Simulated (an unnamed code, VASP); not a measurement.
Al4SiN4 in VASP and in the unnamed code

Contents of INCAR:

```
ALGO = Normal ; DIPOL = 0.5 0.5 0.254
EDIFF = 1E-6 ; ENCUT = 520
GGA = PE ; GGA_COMPAT = F
IDIPOL = 3 ; ISIF = 2
ISMEAR = 0 ; ISPIN = 2
IVDW = 12 ; LASPH = T
LCHARG = T ; LDIPOL = T
LELF = T ; LORBIT = 11
LREAL = F ; LVACPOTAV = T
LVHAR = T ; LWAVE = F
MAGMOM = 0 0 0 0 0 0 0 0 2 ; NBANDS = 32
NELM = 200 ; NELMDL = -8
PREC = Accurate ; SIGMA = 0.05
```

Contents of KPOINTS:

```
k-points
0
Gamma
  6 6 1
```

File POSCAR:

```
Al4SiN4
1.0
    6.2421700920      0.0000000000      0.0000000000
   -3.1210850460      5.4058778744      0.0000000000
    0.0000000000      0.0000000000     17.0000000000
Al N Si
4 4 1
Direct
    0.1666666667      0.3333333333      0.2352941176
    0.1666666667      0.8333333333      0.2352941176
    0.6666666667      0.3333333333      0.2352941176
    0.6666666667      0.8333333333      0.2352941176
    0.3333333333      0.1666666667      0.2352941176
    0.3333333333      0.6666666667      0.2352941176
    0.8333333333      0.1666666667      0.2352941176
    0.8333333333      0.6666666667      0.2352941176
    0.1666666667      0.3333333333      0.4041176471
```

Input for the unnamed code:

```yaml
crystal:
  lattice:
    - [6.242170092, 0.0, 0.0]
    - [-3.121085046, 5.4058778744, 0.0]
    - [0.0, 0.0, 17.0]
  atoms:
    - { symbol: Al, position: [0.1666666667, 0.3333333333, 0.2352941176] }
    - { symbol: Al, position: [0.1666666667, 0.8333333333, 0.2352941176] }
    - { symbol: Al, position: [0.6666666667, 0.3333333333, 0.2352941176] }
    - { symbol: Al, position: [0.6666666667, 0.8333333333, 0.2352941176] }
    - { symbol: "N", position: [0.3333333333, 0.1666666667, 0.2352941176] }
    - { symbol: "N", position: [0.3333333333, 0.6666666667, 0.2352941176] }
    - { symbol: "N", position: [0.8333333333, 0.1666666667, 0.2352941176] }
    - { symbol: "N", position: [0.8333333333, 0.6666666667, 0.2352941176] }
    - { symbol: Si, position: [0.1666666667, 0.3333333333, 0.4041176471], spin: 2.0 }
basis:
  ecutwfc: 420
kpoints:
  mp_grid: { grid: [6, 6, 1] }
hamiltonian:
  xc: pbe
  pseudopotentials: { kind: paw, paw: { folder: soft_1 } }
  dispersion: d3bj
scf:
  occupations: { method: gaussian, width: 0.05 }
output:
  forces: true
  eigenvalues: true
  populations: true
magnetization:
  spin_polarized: true
efield:
  axis: 3
  dipole_correction: true
  ramp_width: 0.04
```

Alike in both runs: task single point; functional PBE; dispersion D3(BJ); k mesh 6 × 6 × 1; occupations gaussian, width 0.05 eV; collinear spin.

|  | VASP | unnamed code |
| --- | --- | --- |
| version | VASP 6.6.1 | unnamed code |
| potentials or method | VASP PAW PBE potentials, release 64 (Al, N, Si) | scalar-relativistic, plane waves, PAW |
| plane-wave cutoff (eV) | 520 | 420 |
| valence electrons in the cell | 36 | 36 |

```tsv
	VASP	unnamed code	unnamed code less VASP
gap on the k mesh at the Fermi level (eV)	none	none	-
rms of the force components (eV/Å)	0.178	0.176	-0.0017
net moment per atom (μB)	0.22	0.22	0.000
size of the moment on the site where the two differ most (μB)	0.53	0.87	+0.339
work function, face that differs most (eV)	3.94	3.93	-0.001
```

Site moments also hang on the region over which each program counts them. Atom by atom the forces differ by 0.002 eV/Å (rms over components). A gap of «none» marks a metal or a gap that the smearing closes. The unnamed code's warnings: stability check not made.

Run times:

|  | VASP | unnamed code |
| --- | --- | --- |
| wall time | not given | 78 s |
| run on | 1 core | 1 thread |
| processor | virtual AMD Turin | Arm Neoverse N1 |
| launch command | `mpirun -np 1 vasp_std > vasp.out` | `dft run input.yaml --threads 1 --pin off --max-ram 3072MiB --backend cpu --events-out ev --progress --plain --runs-dir out` |

Each time is that of a single run on a shared host, so it is rough. A run may also have computed things that aren't shown. The unnamed code was a development build.
